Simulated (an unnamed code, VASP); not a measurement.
MoS2 in VASP and in the unnamed code

File INCAR:

```
ALGO     = Normal         # electronic algorithm
EDIFF    = 1E-6           # SCF threshold, eV
ENCUT    = 520            # plane-wave cutoff, eV
GGA      = PE             # functional
ISIF     = 2              # what is computed and relaxed
ISMEAR   = 0              # smearing method
IVDW     = 12             # dispersion correction
LASPH    = T              # aspherical terms in the spheres
LCHARG   = F              # write CHGCAR
LREAL    = F              # projectors in reciprocal space
LWAVE    = F              # write WAVECAR
NBANDS   = 20             # bands
NELM     = 100            # most SCF steps
PREC     = Accurate       # precision mode
SIGMA    = 0.05           # smearing width, eV
```

KPOINTS

```
k-points
0
Gamma
  12 12 12
```

The input POSCAR:

```
MoS2
1.0
    1.6237686103      0.9374832442      5.9965349857
   -1.6237686103      0.9374832442      5.9965349857
    0.0000000000     -1.8749664885      5.9965349857
Mo S
1 2
Direct
    0.0000172715      0.0000172715      0.0000172715
    0.7535591261      0.7535591261      0.7535591261
    0.5797236024      0.5797236024      0.5797236024
```

Input for the unnamed code:

```yaml
crystal:
  lattice:
    - [1.6237686103, 0.9374832442, 5.9965349857]
    - [-1.6237686103, 0.9374832442, 5.9965349857]
    - [0.0, -1.8749664885, 5.9965349857]
  atoms:
    - { symbol: Mo, position: [1.72715e-05, 1.72715e-05, 1.72715e-05] }
    - { symbol: S, position: [0.7535591261, 0.7535591261, 0.7535591261] }
    - { symbol: S, position: [0.5797236024, 0.5797236024, 0.5797236024] }
basis:
  ecutwfc: 420
kpoints:
  mp_grid: { grid: [12, 12, 12] }
hamiltonian:
  xc: pbe
  dispersion: d3bj
scf:
  occupations: { method: gaussian, width: 0.05 }
output:
  forces: true
  stress: true
  eigenvalues: true
```

Change from the starting cell: strain +0.030 along x and y, +0.000 along z, atoms carried along.

Alike in both runs: task single point; functional PBE; dispersion D3(BJ); k mesh 12 × 12 × 12; occupations gaussian, width 0.05 eV; no spin polarisation.

|  | VASP | unnamed code |
| --- | --- | --- |
| version | VASP 6.6.1 | unnamed code |
| potentials or method | VASP PAW PBE potentials, release 64 (Mo_sv, S) | scalar-relativistic, plane waves, PAW |
| plane-wave cutoff (eV) | 520 | 420 |
| valence electrons in the cell | 26 | 26 |

|  | VASP | unnamed code | unnamed code less VASP |
| --- | --- | --- | --- |
| gap on the k mesh at the Fermi level (eV) | 0.63 | 0.62 | -0.018 |
| least direct gap on the mesh (eV) | 1.50 | 1.50 | -0.003 |
| pressure (GPa) | -7.9 | -7.8 | +0.10 |
| traceless stress, the component that is largest in VASP (GPa) | 2.63 | 2.66 | +0.021 |
| rms of the force components (eV/Å) | 0.255 | 0.250 | -0.0049 |

Atom by atom the forces differ by 0.005 eV/Å (rms over components).

Run times:

- unnamed code: 17 s of wall time on 2 threads of an Intel Xeon at 2.5 GHz (Skylake/Cascade Lake), started by `dft run input.yaml --threads 2 --pin off --max-ram 5120MiB --backend cpu --events-out ev --progress --plain --runs-dir out`.

Each run was timed once on a shared host, so it is rough. A run may also have computed things that aren't shown. The unnamed code was a development build.
